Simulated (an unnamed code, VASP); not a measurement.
Hg2Ru: VASP beside the unnamed code

```
Hg Ru
1.0
     0.00000    3.90281    3.90281
     3.90281    0.00000    3.90281
     3.90281    3.90281    0.00000
Hg Ru
4 2
Direct
  0.12500 0.12500 0.12500
  0.62500 0.12500 0.12500
  0.12500 0.12500 0.62500
  0.12500 0.62500 0.12500
  0.50000 0.50000 0.50000
  0.75000 0.75000 0.75000
```

Alike in both runs: functional PBE; k mesh 8 × 8 × 8; occupations gaussian, width 0.1 eV; no spin polarisation.

The unnamed code relaxed the structure, and its values are those at the end. VASP's run is a single point on that final structure, the one shown.

|  | VASP | unnamed code |
| --- | --- | --- |
| version | VASP 6.6.1 | unnamed code |
| potentials or method | VASP PAW PBE potentials, release 64 (Hg_sv_GW, Ru_sv) | scalar-relativistic, plane waves, PAW |
| plane-wave cutoff (eV) | 560 | 420 |
| valence electrons in the cell | 112 | 112 |

|  | VASP | unnamed code | unnamed code less VASP |
| --- | --- | --- | --- |
| gap on the k mesh at the Fermi level (eV) | none | none | - |
| pressure (GPa) | -0.2 | 0.0 | +0.16 |

A gap of «none» marks a metal or a gap that the smearing closes.

Neither program's run includes spin-orbit coupling.

How long it took:

- unnamed code: 28 s of wall time on 1 thread of an Arm Neoverse V2, started by `dft run input.yaml --threads 1 --pin off --max-ram 2560MiB --backend cpu --events-out ev --progress --plain --runs-dir out`.

Each run was timed once on a host shared with other jobs, which can slow it. The unnamed code's time covers its whole relaxation, of 2 steps. The unnamed code was a development build. These times show the scale of the cost.
